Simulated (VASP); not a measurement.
# Be2Zn5CdHg4Te12 (P1) in VASP: single point with PBE

Aim: the single point of Be2Zn5CdHg4Te12 with PBE.

Everything below comes from runs of VASP 6.6.1. Logs are shortened: lines on timing, memory, paths and dates and some standing lists are left out, and cuts for length are marked.

### Step 1. The cell of the first run

The typed cell holds 24 atoms: a = 8.854 Å, b = 8.815 Å, c = 10.881 Å, α = 90.39°, β = 89.30°, γ = 119.13°.

### Step 2. Single point, PBE

The input, INCAR:

```
  PREC = Accurate
  ENCUT = 520
  EDIFF = 1E-6
  ISMEAR = 0
  SIGMA = 0.1
  LREAL = Auto
  LASPH = True
  NELM = 80
  ALGO = Normal
  ISIF = 2
  LWAVE = False
  LCHARG = False
  GGA = PE
  ISYM = 0
  NBANDS = 116
```

The input, KPOINTS:

```
Automatic mesh
0
Gamma
  2 2 2
  0.5 0.5 0.5
```

The input, POSCAR:

```
Be2Zn5CdHg4Te12
1.0
   -6.3241332725     -6.1970330155      0.0327654259
   -0.0281935481      6.1924611377      6.2734564707
   -6.3273819776      6.2330471466     -6.2858489314
Be Zn Cd Te Hg
2 5 1 12 4
Direct
    0.3414501807      0.6688750214      0.6573857861
    0.6600984189      0.8311061735      0.3318487639
    0.5013552700     -0.0088774004      0.9968283749
    0.9975462909     -0.0014498679      1.0157146806
    0.3332669904      0.1634413408      0.6758652669
    0.6620538366      0.3282525003      0.3290301328
    0.1699960399      0.3385109563      0.3452924496
    0.8332779731      0.6733753166      0.6591338578
    0.3222943964      0.1460857562      0.9230468298
    0.8289812419      0.1495529356      0.9203136039
    0.6491112937      0.3259733495      0.5755233754
    0.1909112840      0.3543347911      0.5911081651
    0.5043675184      0.5147823689      0.2647748906
    0.9950010716      0.4882461984      0.2579158216
    0.3458775228      0.6796054837      0.8864577829
    0.8364203961      0.6821772123      0.9201951593
    0.6371051646      0.8193662801      0.5596479314
    0.1899655897      0.8314115467      0.5964598722
    0.5197870128      0.9944701757      0.2447372444
    0.9754583503      0.0024898826      0.2631455333
    0.8336254333      0.1620329332      0.6596082451
    0.4895154679      0.4945953975      0.0047357624
    1.0077572959      0.5018230945      0.9937400576
    0.1721618776      0.8414664816      0.3352373895
```

Potentials or basis: VASP PAW PBE potentials, release 64 (Be, Zn, Cd, Te, Hg).

The run is started by

```sh
$ cat potpaw_PBE.64/Be/POTCAR potpaw_PBE.64/Zn/POTCAR potpaw_PBE.64/Cd/POTCAR potpaw_PBE.64/Te/POTCAR potpaw_PBE.64/Hg/POTCAR > POTCAR
$ mpirun -np 1 vasp_std > vasp.out
```

OUTCAR:

```text
PREC = Accurate
   ENCUT = 520
   EDIFF = 1E-6
   ISMEAR = 0
   LREAL = Auto
   LASPH = True
   NELM = 80
   ISIF = 2
   GGA = PE
   ISYM = 0

 ion  position               nearest neighbor table
   1  0.341  0.669  0.657-  18 2.49  15 2.49  17 2.51  12 2.53
   2  0.660  0.831  0.332-  17 2.48  19 2.51  13 2.54  20 2.55
   3  0.501  0.991  0.997-  10 2.66   9 2.68  15 2.68  19 2.70
   4  0.998  0.999  0.016-  16 2.65  10 2.66  20 2.70   9 2.70
   5  0.333  0.163  0.676-  11 2.67   9 2.69  18 2.70  12 2.72
   6  0.662  0.328  0.329-  14 2.68  11 2.68  13 2.72  19 2.73
[... 16 lines left out ...]
  23  0.008  0.502  0.994-  16 2.80  10 2.83  15 2.86  14 2.88
  24  0.172  0.841  0.335-  14 2.85  20 2.85  18 2.85  19 2.86

IMPORTANT INFORMATION: All symmetrisations will be switched off!
NOSYMM: (Re-)initialisation of all symmetry stuff for point group C_1.

----------------------------------------------------------------------------------------

                                     Primitive cell

  volume of cell :     741.8219

  direct lattice vectors                    reciprocal lattice vectors
    -6.324133273 -6.197033015  0.032765426    -0.105183776 -0.053748450  0.052581808
    -0.028193548  6.192461138  6.273456471    -0.052235431  0.053867198  0.105995279
    -6.327381978  6.233047147 -6.285848931    -0.052680727  0.053480832 -0.053027105

  length of vectors
     8.854318349  8.814966019 10.881109144     0.129295665  0.129866140  0.091909370

  position of ions in fractional coordinates (direct lattice)
     0.341450181  0.668875021  0.657385786
     0.660098419  0.831106173  0.331848764
     0.501355270  0.991122600  0.996828375
     0.997546291  0.998550132  0.015714681
     0.333266990  0.163441341  0.675865267
     0.662053837  0.328252500  0.329030133
[... 16 lines left out ...]
     0.007757296  0.501823094  0.993740058
     0.172161878  0.841466482  0.335237390

  ion indices of the primitive-cell ions
   primitive index   ion index
                 1           1
                 2           2
                 3           3
                 4           4
                 5           5
                 6           6
[... 16 lines left out ...]
                23          23
                24          24

----------------------------------------------------------------------------------------

 KPOINTS: Automatic mesh

Automatic generation of k-mesh.
 Grid dimensions read from file:
 generate k-points for:    2    2    2
[... 47 lines left out ...]
   IBRION =     -1    ionic relax: 0-MD 1-quasi-New 2-CG
   NFREE  =      0    steps in history (QN), initial steepest desc. (CG)
   ISIF   =      2    stress and relaxation
   ISYM   =      0    0-nonsym 1-usesym 2-fastsym
   POTIM  = 0.5000    time-step for ionic-motion
   TEBEG  =    0.0;   TEEND  =   0.0 temperature during run
   PSTRESS=    0.0 pullay stress
   NELECT =     196.0000    total number of electrons
   NUPDOWN=      -1.0000    fix difference up-down
   EMIN   =  10.00;   EMAX   =-10.00  energy-range for DOS
   EFERMI =   0.00;   METHOD = LEGACY
   ISMEAR =     0;   SIGMA  =   0.10  broadening in eV -4-tet -1-fermi 0-gaus
   EFERMI_NEDOS =   21; number of points for ismear=-14 and -15
   IALGO  =     38    algorithm
   IMIX   =      4    mixing-type and parameters
     AMIX     =   0.40;   BMIX     =  1.00
     AMIX_MAG =   1.60;   BMIX_MAG =  1.00
  volume/ion in A,a.u.               =      30.91       208.59
  Fermi-wavevector in a.u.,A,eV,Ry     =   1.050494  1.985146 15.014546  1.103538
  Thomas-Fermi vector in A             =   2.185500
   LORBIT       =      0    0 simple, 1 ext, 2 COOP (PROOUT), +10 PAW based schemes
   GGA     = PE    functional components
   LHFCALC =     F    Hartree Fock is set to
   AEXX    =    0.0000 exact exchange contribution
   IVDW    =     0    specifies the selected vdW correction
   LEPSILON=     F    determine dielectric tensor
   LRPA    =     F    only Hartree local field effects (RPA)
 non-spin polarized calculation
 Gauss-broadening in eV      SIGMA  =   0.10
  energy-cutoff  :      520.00
  volume of cell :      741.82
 maximum number of plane-waves:     19998
 NGX is ok and might be reduce to    70
   NGX = 33   NGY = 33   NGZ = 41

 number of electron     196.0000021 magnetization

 Free energy of the ion-electron system (eV)
  ---------------------------------------------------
  ext. energy  EPLUGINS =         0.00000000
  ---------------------------------------------------
  free energy    TOTEN  =       -60.03248229 eV

  energy without entropy =      -60.03248229  energy(sigma->0) =      -60.03248229

 E-fermi :   3.2063     XC(G=0):  -8.6901

 val. band max:        2.7533002249   @ k =   0.2500  -0.2500   0.2500
 cond. band min:       4.3533283521   @ k =  -0.2500   0.2500   0.2500
 fundamental gap:      1.6000281272
 Fermi energy:         3.2063482835

 k-point     1 :       0.2500    0.2500    0.2500
  band No.  band energies     occupation
      1      -8.4558      2.00000
      2      -8.2512      2.00000
      3      -8.1785      2.00000
      4      -8.1181      2.00000
      5      -8.0129      2.00000
      6      -7.9554      2.00000
[... 441 lines left out ...]
    109       6.1745      0.00000
    110       6.4718      0.00000
 [bands above 110 left out]

------------------------ aborting loop because EDIFF is reached ----------------------------------------

  FORCE on cell =-STRESS in cart. coord.  units (eV):
  Direction    XX          YY          ZZ          XY          YZ          ZX
  --------------------------------------------------------------------------------------
  -------------------------------------------------------------------------------------
  Total        0.4526783      0.2638985      0.5170561     -0.0950874      0.0029673      0.0730400
  in kB        0.9776888      0.5699646      1.1167310     -0.2053686      0.0064088      0.1577509
  external PRESSURE =       0.8881282 kB  Pullay stress =       0.0000000 kB

 VOLUME and BASIS-vectors are now :
 -----------------------------------------------------------------------------
  energy-cutoff  :      520.00
  volume of cell :      741.82
      direct lattice vectors                 reciprocal lattice vectors
    -6.324133273 -6.197033015  0.032765426    -0.105183776 -0.053748450  0.052581808
    -0.028193548  6.192461138  6.273456471    -0.052235431  0.053867198  0.105995279
    -6.327381978  6.233047147 -6.285848931    -0.052680727  0.053480832 -0.053027105

 POSITION                                       TOTAL-FORCE (eV/Angst)
 -----------------------------------------------------------------------------------
     -6.33777      6.12352      0.07512        -0.004563      0.006673     -0.001441
     -6.29772      3.12437      3.14959         0.009406      0.008835     -0.004844
     -9.50589      9.24385     -0.03172        -0.011192      0.008785      0.004564
     -6.43620      0.09961      6.19827         0.011127     -0.002492      0.000854
     -6.38869      3.15954     -3.21213         0.015586     -0.016059     -0.005897
     -6.27807     -0.01922      0.01274        -0.006108     -0.009830     -0.004877
[... 16 lines left out ...]
     -6.35098      9.25348     -3.09808        -0.003060      0.005556     -0.013278
     -3.23367      6.23341      3.17729         0.014740      0.012273      0.004422
 -----------------------------------------------------------------------------------
    total drift:                               -0.019413     -0.006826      0.008588

  FREE ENERGIE OF THE ION-ELECTRON SYSTEM (eV)
  ---------------------------------------------------
  free  energy   TOTEN  =       -60.0324822891 eV

  energy  without entropy=      -60.0324822891  energy(sigma->0) =      -60.03248229
```

Run time: 30 min. Hardware: 1 thread of AMD EPYC 7R13, shared host; peak memory 0.94 GiB.

Results:

```yaml
Free_energy: -60.0325 eV
Pressure: 0.1 GPa
Largest_force: 0.047 eV/Å
Band_gap_on_the_k_mesh: 1.60 eV (least direct gap 1.66 eV)
```

Forces in eV/Å, atoms in the order of the input:
```
Be  -0.005  0.007 -0.001
Be   0.009  0.009 -0.005
Zn  -0.011  0.009  0.005
Zn   0.011 -0.002  0.001
Zn   0.016 -0.016 -0.006
Zn  -0.006 -0.010 -0.005
Zn   0.023  0.008  0.001
Cd  -0.022  0.010 -0.017
Te  -0.019 -0.002  0.012
Te  -0.013 -0.009 -0.024
Te   0.014  0.004  0.000
Te   0.003  0.009 -0.014
Te  -0.007  0.008  0.005
Te   0.003 -0.043 -0.017
Te  -0.013  0.018  0.007
Te  -0.005  0.003  0.033
Te   0.007  0.020 -0.007
Te  -0.022  0.002  0.010
Te   0.018 -0.025  0.018
Te   0.014 -0.020  0.004
Hg  -0.012 -0.004  0.020
Hg   0.005  0.008 -0.014
Hg  -0.003  0.006 -0.013
Hg   0.015  0.012  0.004
```

Levels at points of the mesh, in eV from the valence-band top:
| k point | band 96 | band 97 | band 98 | band 99 | band 100 | band 101 |
| --- | --- | --- | --- | --- | --- | --- |
| (0.25, 0.25, 0.25) | -0.53 | -0.42 | -0.29 | 2.12 | 2.24 | 2.40 |

Caveat: spin-orbit coupling is left out, which moves the levels of the heavy elements; a shifted mesh leaves out Γ, where band edges can lie.
